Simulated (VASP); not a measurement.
Write the native input for VASP 6.6.1 that does the following.

```yaml
Task: single point
Functional: r2SCAN
Potentials_or_basis: VASP PAW PBE potentials, release 64 (B, P)
Cutoff: 520 eV
k_mesh: 10 × 10 × 10
Occupations: gaussian, width 0.05 eV
Spin: no spin polarisation
Dipole_correction: no
Further_INCAR_settings: ALGO = Normal; EDIFF = 1e-07; NBANDS = 11
```

Crystal: BP.

```
B P
1.0
     0.00567    2.26900    2.26900
     2.27467    0.00000    2.27467
     2.26900    2.26900    0.00567
B P
1 1
Direct
  0.00000 0.00000 0.00000
  0.75000 0.75000 0.75000
```

This cell differs from its parent crystal: strain +0.0050 x Voigt [0, 0, 0, 0, 1, 0].

These files were run (other wordings do the same):

POSCAR

```
BP
1.0
    0.0056725000      2.2690000000      2.2690000000
    2.2746725000      0.0000000000      2.2746725000
    2.2690000000      2.2690000000      0.0056725000
B P
1 1
Direct
    0.0000000000      0.0000000000      0.0000000000
    0.7500000000      0.7500000000      0.7500000000
```

INCAR.step1

```
PREC = Accurate
ENCUT = 520
ISMEAR = 0
SIGMA = 0.05
LREAL = False
LASPH = True
NELM = 60
NBANDS = 11
GGA = PE
ALGO = Normal
EDIFF = 1E-4
LWAVE = True
LCHARG = False
```

INCAR.step2

```
PREC = Accurate
ENCUT = 520
EDIFF = 1E-7
ISMEAR = 0
SIGMA = 0.05
LREAL = False
LASPH = True
NELM = 60
ALGO = Normal
ISIF = 2
LWAVE = False
LCHARG = False
METAGGA = R2SCAN
LMIXTAU = True
NBANDS = 11
ISTART = 1
```

KPOINTS

```
regular mesh
0
Gamma
  10 10 10
```

Potentials or basis: VASP PAW PBE potentials, release 64 (B, P).

Launch:

```console
$ cat potpaw_PBE.64/B/POTCAR potpaw_PBE.64/P/POTCAR > POTCAR
$ cp INCAR.step1 INCAR
$ mpirun -np 1 vasp_std > vasp.out
$ cp INCAR.step2 INCAR
$ mpirun -np 1 vasp_std > vasp.out
```

Results of the run:

The pressure is -0.7 GPa and the largest force is 0.034 eV/Å. The band gap on the k mesh is 1.44 eV (least direct gap 3.58 eV).

Caveat: the cell differs from its parent crystal (strain +0.0050 x Voigt [0, 0, 0, 0, 1, 0]); the PAW data sets were made with another functional, which shifts forces and pressure a little.

Run time: 2.7 min on 1 thread of Intel(R) Xeon(R) Platinum 8175M CPU @ 2.50GHz (Skylake/Cascade Lake), on a shared host, peak memory 0.17 GiB.
